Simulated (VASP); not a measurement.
A run of VASP 6.6.1 is set up as follows.

The input INCAR:

```
  PREC = Accurate
  ENCUT = 600
  EDIFF = 1E-6
  ISMEAR = 0
  SIGMA = 0.1
  LREAL = F
  LASPH = T
  NELM = 120
  ALGO = Normal
  ISIF = 2
  LWAVE = F
  LCHARG = F
  GGA = CA
  NBANDS = 25
  GGA_COMPAT = F
```

KPOINTS

```
Automatic mesh
0
Gamma
  4 4 6
```

File POSCAR:

```
SiO2
1.0
    4.1900000000      0.0000000000      0.0000000000
    0.0000000000      4.1900000000      0.0000000000
    0.0000000000      0.0000000000      2.6700000000
Si O
2 4
Direct
    0.0000000000      0.0000000000      0.0000000000
    0.5000000000      0.5000000000      0.5000000000
    0.3060000000      0.3060000000      0.0000000000
    0.6940000000      0.6940000000      0.0000000000
    0.1940000000      0.8060000000      0.5000000000
    0.8060000000      0.1940000000      0.5000000000
```

Potentials or basis: VASP PAW LDA potentials, release 64 (Si, O).

The run is started by

```bash
$ cat potpaw_LDA.64/Si/POTCAR potpaw_LDA.64/O/POTCAR > POTCAR
$ mpirun -np 1 vasp_std > vasp.out
```

(1) What does it give for the band gap on the k mesh?

(2) Estimate the pressure.

(3) Predict the largest force.

Answers

(1) 5.49 eV.

(2) -5.5 GPa.

(3) 0.045 eV/Å.

Caveat: the cell stands under tension.

Run time: the LDA single point behind this (6 atoms in its input) took 18 s of wall time on one MPI rank of Intel Xeon 8481C. The host was shared, so the time is rough.
